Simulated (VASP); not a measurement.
# Co (P6_3/mmc) in VASP: further runs

The runs below take Co through single point, with PBE.

All numbers are computed with VASP 6.6.1; they aren't measurements. Logs are shortened: lines on timing, memory, paths and dates and some standing lists are left out, and cuts for length are marked.

### 1 The cell of the first run

It takes space group P6_3/mmc (No. 194, hexagonal). Conventional cell: a = 2.472 Å, b = 2.472 Å, c = 4.021 Å, α = 90.00°, β = 90.00°, γ = 120.00°. Co (site symmetry -6m2) has 12 Co at 2.47 Å within 3.3 Å.

### 2 Single point, PBE, collinear spin, ferromagnetic start

The input, INCAR:

```
SYSTEM = Co
PREC = Accurate ; ENCUT = 520
EDIFF = 1E-6 ; ISMEAR = -1
SIGMA = 0.05 ; LREAL = .FALSE.
LASPH = .TRUE. ; NELM = 150
ALGO = Fast ; ISIF = 2
LWAVE = .FALSE. ; LCHARG = .FALSE.
ISPIN = 2 ; MAGMOM = 3.5 3.5
LORBIT = 11 ; LMAXMIX = 4
GGA = PE ; NBANDS = 20
```

The input, KPOINTS:

```
Automatic mesh
0
G
  12 12 7
  0 0 0
```

The input, POSCAR:

```
Co
1.0
    2.4719999032      0.0000000000      0.0000000000
   -1.2359999516      2.1408147143      0.0000000000
    0.0000000000      0.0000000000      4.0211440800
Co
2
Direct
    0.6666666667      0.3333333333      0.7500000000
    0.3333333333      0.6666666667      0.2500000000
```

Potentials or basis: VASP PAW PBE potentials, release 64 (Co).

The run is started by

```
cat potpaw_PBE.64/Co/POTCAR > POTCAR
mpirun -np 1 vasp_std > vasp.out
```

OUTCAR:

```text
SYSTEM = Co
   PREC = Accurate
   ENCUT = 520
   EDIFF = 1E-6
   ISMEAR = -1
   LREAL = .FALSE.
   LASPH = .TRUE.
   NELM = 150
   ISIF = 2
   ISPIN = 2
   LORBIT = 11
   GGA = PE

 ion  position               nearest neighbor table
   1  0.667  0.333  0.750-   2 2.47   2 2.47   2 2.47   2 2.47   2 2.47   2 2.47
   2  0.333  0.667  0.250-   1 2.47   1 2.47   1 2.47   1 2.47   1 2.47   1 2.47

  LATTYP: Found a hexagonal cell.
 ALAT       =     2.4719999032
 C/A-ratio  =     1.6266764715

  Lattice vectors:

 A1 = (   2.4719999032,   0.0000000000,   0.0000000000)
 A2 = (  -1.2359999516,   2.1408147143,   0.0000000000)
 A3 = (   0.0000000000,   0.0000000000,   4.0211440800)

Analysis of symmetry for initial positions (statically):
=====================================================================
 Subroutine PRICEL returns:
 Original cell was already a primitive cell.

 Routine SETGRP: Setting up the symmetry group for a
 hexagonal supercell.

 Subroutine GETGRP returns: Found 24 space group operations
 (whereof 12 operations were pure point group operations)
 out of a pool of 24 trial point group operations.

The static configuration has the point symmetry D_3d.
 The point group associated with its full space group is D_6h.

Analysis of symmetry for dynamics (positions and initial velocities):
=====================================================================
 Subroutine PRICEL returns:
 Original cell was already a primitive cell.

 Routine SETGRP: Setting up the symmetry group for a
 hexagonal supercell.

 Subroutine GETGRP returns: Found 24 space group operations
 (whereof 12 operations were pure point group operations)
 out of a pool of 24 trial point group operations.

The dynamic configuration has the point symmetry D_3d.
 The point group associated with its full space group is D_6h.

Analysis of structural, dynamic, and magnetic symmetry:
=====================================================================
 Subroutine PRICEL returns:
 Original cell was already a primitive cell.

 Routine SETGRP: Setting up the symmetry group for a
 hexagonal supercell.

 Subroutine GETGRP returns: Found 24 space group operations
 (whereof 12 operations were pure point group operations)
 out of a pool of 24 trial point group operations.

The overall configuration has the point symmetry D_3d.
 The point group associated with its full space group is D_6h.

 Subroutine INISYM returns: Found 24 space group operations
 (whereof 12 operations are pure point group operations),
 and found     1 'primitive' translations

----------------------------------------------------------------------------------------

                                     Primitive cell

  volume of cell :      21.2803

  direct lattice vectors                    reciprocal lattice vectors
     2.471999903  0.000000000  0.000000000     0.404530760  0.233555943  0.000000000
    -1.235999952  2.140814714  0.000000000     0.000000000  0.467111887  0.000000000
     0.000000000  0.000000000  4.021144080     0.000000000  0.000000000  0.248685444

  length of vectors
     2.471999903  2.471999903  4.021144080     0.467111887  0.467111887  0.248685444

  position of ions in fractional coordinates (direct lattice)
     0.666666667  0.333333333  0.750000000
     0.333333333  0.666666667  0.250000000

  ion indices of the primitive-cell ions
   primitive index   ion index
                 1           1
                 2           2

----------------------------------------------------------------------------------------

 KPOINTS: Automatic mesh

Automatic generation of k-mesh.
 Grid dimensions read from file:
 generate k-points for:   12   12    7

 Generating k-lattice:

  Cartesian coordinates                     Fractional coordinates (reciprocal lattice)
     0.033710897  0.019462995  0.000000000     0.083333333 -0.000000000  0.000000000
     0.000000000  0.038925991  0.000000000     0.000000000  0.083333333  0.000000000
     0.000000000  0.000000000  0.035526492     0.000000000  0.000000000  0.142857143

  Length of vectors
     0.038925991  0.038925991  0.035526492

  Shift w.r.t. Gamma in fractional coordinates (k-lattice)
     0.000000000  0.000000000  0.000000000

 Subroutine IBZKPT returns following result:
 ===========================================

 Found     76 irreducible k-points:

 Following reciprocal coordinates:
            Coordinates               Weight
  0.000000  0.000000  0.000000      1.000000
  0.083333  0.000000  0.000000      6.000000
  0.166667  0.000000  0.000000      6.000000
  0.250000  0.000000  0.000000      6.000000
  0.333333  0.000000  0.000000      6.000000
  0.416667  0.000000  0.000000      6.000000
[... 16 lines left out ...]
  0.250000  0.000000  0.142857     12.000000
  0.333333  0.000000  0.142857     12.000000
 [... further k-points ...]
   k-points           NKPTS =     76   k-points in BZ     NKDIM =     76   number of bands    NBANDS=     20
   number of dos      NEDOS =    301   number of ions     NIONS =      2
   total plane-waves  NPLWV =   9720
   dimension x,y,z NGX =    18 NGY =   18 NGZ =   30
   dimension x,y,z NGXF=    36 NGYF=   36 NGZF=   60
   ions per type =               2
   NGX,Y,Z   is equivalent  to a cutoff of  12.11, 12.11, 12.40 a.u.
   NGXF,Y,Z  is equivalent  to a cutoff of  24.21, 24.21, 24.81 a.u.
 SYSTEM =  Co
   PREC   = accura    normal or accurate (medium, high low for compatibility)
   ISTART =      0    job   : 0-new  1-cont  2-samecut
   ICHARG =      2    charge: 1-file 2-atom 10-const
   ISPIN  =      2    spin polarized calculation?
   LNONCOLLINEAR =      F non collinear calculations
   LSORBIT =      F    spin-orbit coupling
   LASPH  =      T    aspherical Exc in radial PAW
   ENCUT  =  520.0 eV  38.22 Ry    6.18 a.u.   4.60  4.60  7.48*2*pi/ulx,y,z
   NELM   =    150;   NELMIN=  2; NELMDL= -5     # of ELM steps
   EDIFF  = 0.1E-05   stopping-criterion for ELM
   LREAL  =      F    real-space projection
   EDIFFG = 0.1E-04   stopping-criterion for IOM
   NSW    =      0    number of steps for IOM
   IBRION =     -1    ionic relax: 0-MD 1-quasi-New 2-CG
   NFREE  =      0    steps in history (QN), initial steepest desc. (CG)
   ISIF   =      2    stress and relaxation
   ISYM   =      2    0-nonsym 1-usesym 2-fastsym
[... 27 lines left out ...]
 maximum number of plane-waves:       585
   NGX =  9   NGY =  9   NGZ = 15

 number of electron      17.9999990 magnetization       3.1950780

 Free energy of the ion-electron system (eV)
  ---------------------------------------------------
  ext. energy  EPLUGINS =         0.00000000
  ---------------------------------------------------
  free energy    TOTEN  =       -14.06852905 eV

  energy without entropy =      -14.05270807  energy(sigma->0) =      -14.06061856

 E-fermi :  10.5282     XC(G=0): -13.5192

 val. band max:       10.5270223381   @ k =   0.2500   0.0000   0.2857
 cond. band min:      10.5413910314   @ k =   0.4167   0.0833   0.4286
 fundamental gap:      0.0143686932
 Fermi energy:        10.5282283990

 spin component 1

 k-point     1 :       0.0000    0.0000    0.0000
  band No.  band energies     occupation
      1       1.5106      1.00000
      2       5.3070      1.00000
      3       7.8656      1.00000
      4       7.9220      1.00000
      5       7.9220      1.00000
      6       8.2371      1.00000
[... 12 lines left out ...]
     19      36.8825      0.00000
     20      36.8825      0.00000

 k-point     2 :       0.0833    0.0000    0.0000
  band No.  band energies     occupation
      1       1.7585      1.00000
      2       5.4572      1.00000
      3       7.6703      1.00000
      4       8.0392      1.00000
      5       8.0805      1.00000
      6       8.1870      1.00000
[... 12 lines left out ...]
     19      38.1454      0.00000
     20      39.2811      0.00000

 k-point     3 :       0.1667    0.0000    0.0000
  band No.  band energies     occupation
      1       2.4747      1.00000
      2       5.8278      1.00000
      3       7.3973      1.00000
      4       7.7000      1.00000
      5       8.0029      1.00000
      6       8.3650      1.00000
[... 12 lines left out ...]
     19      37.3294      0.00000
     20      39.5095      0.00000

 k-point     4 :       0.2500    0.0000    0.0000
  band No.  band energies     occupation
      1       3.5548      1.00000
      2       6.1196      1.00000
      3       6.9565      1.00000
      4       7.2373      1.00000
      5       7.9024      1.00000
      6       8.1493      1.00000
[... 429 lines left out ...]
 k-point    23 :       0.2500    0.0000    0.1429
  band No.  band energies     occupation
      1       3.7129      1.00000
      2       6.1578      1.00000
      3       6.8466      1.00000
      4       7.2782      1.00000
      5       7.7827      1.00000
      6       8.1774      1.00000
[... 12 lines left out ...]
     19      35.7049      0.00000
     20      36.9574      0.00000

 k-point    24 :       0.3333    0.0000    0.1429
  band No.  band energies     occupation
      1       4.7898      1.00000
      2       6.0715      1.00000
      3       6.4512      1.00000
      4       7.2297      1.00000
      5       7.9653      1.00000
      6       8.0242      1.00000
[... 12 lines left out ...]
     19      34.0059      0.00000
     20      35.6405      0.00000

 [... further k-points ...]

 spin component 2

 k-point     1 :       0.0000    0.0000    0.0000
  band No.  band energies     occupation
      1       1.5114      1.00000
      2       6.2416      1.00000
      3       9.4814      1.00000
      4       9.5461      1.00000
      5       9.5461      1.00000
      6       9.9142      1.00000
[... 12 lines left out ...]
     19      37.1764      0.00000
     20      37.1764      0.00000

 k-point     2 :       0.0833    0.0000    0.0000
  band No.  band energies     occupation
      1       1.7602      1.00000
      2       6.4120      1.00000
      3       9.2469      1.00000
      4       9.6453      1.00000
      5       9.6747      1.00000
      6       9.7245      1.00000
[... 12 lines left out ...]
     19      38.0295      0.00000
     20      39.5754      0.00000

 k-point     3 :       0.1667    0.0000    0.0000
  band No.  band energies     occupation
      1       2.4837      1.00000
      2       6.8485      1.00000
      3       8.7702      1.00000
      4       8.8958      1.00000
      5       9.6117      1.00000
      6      10.0396      0.99994
[... 12 lines left out ...]
     19      37.4801      0.00000
     20      39.7979      0.00000

 k-point     4 :       0.2500    0.0000    0.0000
  band No.  band energies     occupation
      1       3.6015      1.00000
      2       7.2687      1.00000
      3       8.0722      1.00000
      4       8.5923      1.00000
      5       9.4504      1.00000
      6       9.8328      1.00000
[... 429 lines left out ...]
 k-point    23 :       0.2500    0.0000    0.1429
  band No.  band energies     occupation
      1       3.7730      1.00000
      2       7.2153      1.00000
      3       7.9600      1.00000
      4       8.6400      1.00000
      5       9.3423      1.00000
      6       9.8512      1.00000
[... 12 lines left out ...]
     19      36.0912      0.00000
     20      37.2763      0.00000

 k-point    24 :       0.3333    0.0000    0.1429
  band No.  band energies     occupation
      1       5.0453      1.00000
      2       7.2387      1.00000
      3       7.5993      1.00000
      4       8.4945      1.00000
      5       9.4266      1.00000
      6       9.6854      1.00000
[... 12 lines left out ...]
     19      34.3289      0.00000
     20      35.9750      0.00000

 [... further k-points ...]
[... 5 lines left out ...]
  --------------------------------------------------------------------------------------
  -------------------------------------------------------------------------------------
  Total        0.6331526      0.6331526      0.2635255     -0.0000000      0.0000000      0.0000000
  in kB       47.6696359     47.6696359     19.8406609     -0.0000000      0.0000000      0.0000000
  external PRESSURE =      38.3933109 kB  Pullay stress =       0.0000000 kB

 VOLUME and BASIS-vectors are now :
 -----------------------------------------------------------------------------
  energy-cutoff  :      520.00
  volume of cell :       21.28
      direct lattice vectors                 reciprocal lattice vectors
     2.471999903  0.000000000  0.000000000     0.404530760  0.233555943  0.000000000
    -1.235999952  2.140814714  0.000000000     0.000000000  0.467111887  0.000000000
     0.000000000  0.000000000  4.021144080     0.000000000  0.000000000  0.248685444

 POSITION                                       TOTAL-FORCE (eV/Angst)
 -----------------------------------------------------------------------------------
      1.23600      0.71360      3.01586        -0.000000      0.000000      0.000000
     -0.00000      1.42721      1.00529         0.000000      0.000000      0.000000
 -----------------------------------------------------------------------------------
    total drift:                                0.000000     -0.000000     -0.000000

  FREE ENERGIE OF THE ION-ELECTRON SYSTEM (eV)
  ---------------------------------------------------
  free  energy   TOTEN  =       -14.0685290506 eV

  energy  without entropy=      -14.0527080733  energy(sigma->0) =      -14.06061856

 total charge

# of ion       s       p       d       tot
------------------------------------------
    1        0.497   0.539   7.276   8.312
    2        0.497   0.539   7.276   8.312
--------------------------------------------------
tot          0.994   1.077  14.552  16.623

 magnetization (x)

# of ion       s       p       d       tot
------------------------------------------
    1       -0.015  -0.054   1.682   1.613
    2       -0.015  -0.054   1.682   1.613
--------------------------------------------------
tot         -0.030  -0.107   3.363   3.227
```

Wall time 68 s (1 thread of AMD EPYC 7R43 (Zen 3), shared host); peak memory 0.13 GiB.

What came out:

| Property | Result |
| --- | --- |
| Free energy | -14.0685 eV |
| Pressure | 3.8 GPa |
| Net moment | 3.20 μB per cell |
| Site moments | Co +1.61 μB |
| Valence electrons inside the program's atomic spheres | Co 8.31 |

### 3 Single point, PBE

The input, INCAR:

```
PREC = Accurate ; ENCUT = 520
EDIFF = 1E-7 ; ISMEAR = -1
SIGMA = 0.05 ; LREAL = F
LASPH = T ; NELM = 60
ALGO = Fast ; ISIF = 2
LWAVE = F ; LCHARG = T
GGA = PE ; LELF = T
LVHAR = T ; NBANDS = 16
```

The input, KPOINTS:

```
regular mesh
0
Gamma
  12 12 7
```

POSCAR is that of step 2.

Potentials or basis: VASP PAW PBE potentials, release 64 (Co).

The run is started by

```
cat potpaw_PBE.64/Co/POTCAR > POTCAR
mpirun -np 1 vasp_std > vasp.out
```

Run time: 31 s. Hardware: 1 thread of AMD EPYC 7R43 (Zen 3), shared host; peak memory 0.1 GiB.

It converged, with:

| Quantity | Value |
| --- | --- |
| Free energy | -13.6448 eV |
| Pressure | -7.6 GPa |
| Band gap on the k mesh | zero (band 9 reaches 10.79 eV, above the bottom of band 10 at 9.38 eV) |

Stress tensor (GPa, compression positive):
```
-6.95  0.00  0.00
 0.00 -6.95  0.00
 0.00  0.00 -8.96
```

Levels at points of the mesh, in eV from the Fermi level:
```
           k point  band 6  band 7  band 8  band 9  band 10  band 11  band 12  band 13
(0.00, 0.00, 0.00)   -1.47   -1.47   -1.07   -1.07    -0.11     0.09     0.09     6.95
(0.50, 0.00, 0.00)   -1.82   -1.45    0.25    0.33     0.41     1.93     3.91    10.05
```

Caveat: the run has no spin polarisation. Spin polarisation is off, so any magnetic state and its effect on volume and gap are missing.

### 4 Single point, PBE, collinear spin, antiferromagnetic start

The input, INCAR:

```
SYSTEM = Co
PREC     = Accurate       ! precision mode
ENCUT    = 520            ! plane-wave cutoff, eV
EDIFF    = 1E-7           ! SCF threshold, eV
ISMEAR   = -1             ! smearing method
SIGMA    = 0.05           ! smearing width, eV
LREAL    = .False.        ! projectors in reciprocal space
LASPH    = .True.         ! aspherical terms in the spheres
NELM     = 150            ! most SCF steps
ALGO     = Normal         ! electronic algorithm
ISIF     = 2              ! what is computed and relaxed
LWAVE    = .False.        ! write WAVECAR
LCHARG   = .False.        ! write CHGCAR
ISPIN    = 2              ! spin polarisation
MAGMOM   = 2 -2           ! initial moments
LORBIT   = 11             ! projections on sites
LMAXMIX  = 4              ! l up to which the mixer works
GGA      = PE             ! functional
NBANDS   = 20             ! bands
```

The input, KPOINTS:

```
Automatic mesh
0
Gamma
  12 12 7
  0 0 0
```

POSCAR is that of step 3.

The run is started by

```
cat potpaw_PBE.64/Co/POTCAR > POTCAR
mpirun -np 1 vasp_std > vasp.out
```

It took 87 s on 1 thread of AMD EPYC 7R43 (Zen 3), shared host; peak memory 0.13 GiB.

The run converged. Its results:

```yaml
Free_energy: -13.6443 eV
Pressure: -3.6 GPa
Band_gap_on_the_k_mesh: zero (filled and empty bands overlap)
Net_moment: 0.00 μB per cell
Site_moments: Co +0.84, -0.84 μB
Valence_electrons_inside_the_program's_atomic_spheres: Co 8.31
```

Stress tensor (GPa, compression positive):
```
-3.25  0.00  0.00
 0.00 -3.25  0.00
 0.00  0.00 -4.18
```

Levels at points of the mesh, in eV from the Fermi level:
Spin up:
```csv
k point,band 7,band 8,band 9,band 10,band 11,band 12
"(0.00, 0.00, 0.00)",-1.28,-1.18,-1.18,-0.19,0.20,0.20
"(0.50, 0.00, 0.00)",-1.44,-0.16,0.36,0.83,1.87,3.90
```
Spin down:
```
           k point  band 7  band 8  band 9  band 10  band 11  band 12
(0.00, 0.00, 0.00)   -1.28   -1.18   -1.18    -0.19     0.20     0.20
(0.50, 0.00, 0.00)   -1.44   -0.16    0.36     0.83     1.87     3.90
```

### 5 Single point, PBE, collinear spin, ferrimagnetic start

The input, INCAR:

```
SYSTEM = Co
PREC = Accurate
ENCUT = 520
EDIFF = 1E-6
ISMEAR = -1
SIGMA = 0.05
LREAL = .False.
LASPH = .True.
NELM = 150
ALGO = Normal
ISIF = 2
LWAVE = .False.
LCHARG = .False.
ISPIN = 2
MAGMOM = 2 -1
LORBIT = 11
LMAXMIX = 4
GGA = PE
NBANDS = 20
```

KPOINTS is that of step 4.

POSCAR is that of step 4.

The run is started by

```
cat potpaw_PBE.64/Co/POTCAR > POTCAR
mpirun -np 1 vasp_std > vasp.out
```

Run time: 76 s. Hardware: 1 thread of AMD EPYC 7R43 (Zen 3), shared host; peak memory 0.13 GiB.

The run converged. Its results:

```
Free energy                                           : -13.6443 eV
Pressure                                              : -3.6 GPa
Band gap on the k mesh                                : zero (filled and empty bands overlap)
Net moment                                            : 0.00 μB per cell
Site moments                                          : Co +0.84, -0.84 μB
Valence electrons inside the program's atomic spheres : Co 8.31
```

Stress tensor (GPa, compression positive):
```
-3.27  0.00  0.00
 0.00 -3.27  0.00
 0.00  0.00 -4.20
```

Levels at points of the mesh, in eV from the Fermi level:
Spin up:
```
           k point  band 7  band 8  band 9  band 10  band 11  band 12
(0.00, 0.00, 0.00)   -1.28   -1.19   -1.19    -0.19     0.20     0.20
(0.50, 0.00, 0.00)   -1.44   -0.16    0.36     0.82     1.87     3.90
```
Spin down:
| k point | band 5 | band 6 | band 7 | band 8 | band 9 | band 10 | band 11 | band 12 | band 13 | band 14 |
| --- | --- | --- | --- | --- | --- | --- | --- | --- | --- | --- |
| (0.00, 0.00, 0.00) | -1.93 | -1.28 | -1.28 | -1.19 | -1.19 | -0.19 | 0.20 | 0.20 | 6.91 | 22.11 |
| (0.50, 0.00, 0.00) | -2.10 | -1.82 | -1.44 | -0.16 | 0.36 | 0.82 | 1.87 | 3.90 | 9.97 | 10.68 |

### 6 The runs side by side

| spin | gap on the mesh (eV) | pressure (GPa) | moment (μB) |
| --- | --- | --- | --- |
| collinear, ferromagnetic start | none | 3.8 | 3.20 |
| off | none | -7.6 | - |
| collinear, antiferromagnetic start | none | -3.6 | 0.00 |
| collinear, ferrimagnetic start | none | -3.6 | 0.00 |

Alike in all rows: task single point; level PBE; potentials or basis VASP PAW PBE potentials, release 64 (Co); cell as given; k mesh 12 × 12 × 7; cutoff (eV) 520; smearing fermi-dirac 0.05 eV.

Every run on the cell as given and a fine mesh finds a metal.

Absolute energies hang on the potentials; compare differences alone.
